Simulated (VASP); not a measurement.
Crystal: Na3SF.

```
Na S F
1.0
     4.45283    0.00000    0.00000
     0.00000    4.45283    0.00000
     0.00000    0.00000    4.45283
Na S F
3 1 1
Direct
  0.50000 0.00000 0.00000
  0.00000 0.50000 0.00000
  0.00000 0.00000 0.50000
  0.50000 0.50000 0.50000
  0.00000 0.00000 0.00000
```

Program: VASP 6.6.1. Alike in all runs: task single point; potentials or basis VASP PAW PBE potentials, release 64 (Na_pv, S, F); no spin polarisation; cell as given.

Order these runs on this cell by their band gap on the k mesh, lowest first.
A. level RPBE; k mesh 6 × 6 × 6; cutoff (eV) 600; smearing gaussian 0.02 eV
B. level PBE; k mesh 6 × 6 × 6; cutoff (eV) 600; smearing gaussian 0.01 eV
C. level HSE06; k mesh 4 × 4 × 4; cutoff (eV) 520; smearing gaussian 0.02 eV; grid for exact exchange (PRECFOCK) Fast; share of exact exchange 0.25; screening parameter 0.2079 1/Å

B (2.35 eV), A (2.58 eV), C (3.40 eV).

A k mesh can miss the band edges.

Cost: 3 timed runs behind this (inputs of 5 atoms) needed 38 s to 9.3 min of wall time each, on one MPI rank of Intel Xeon (Emerald Rapids) or Intel Xeon 8481C. The hosts were shared with other jobs, which can slow a run.
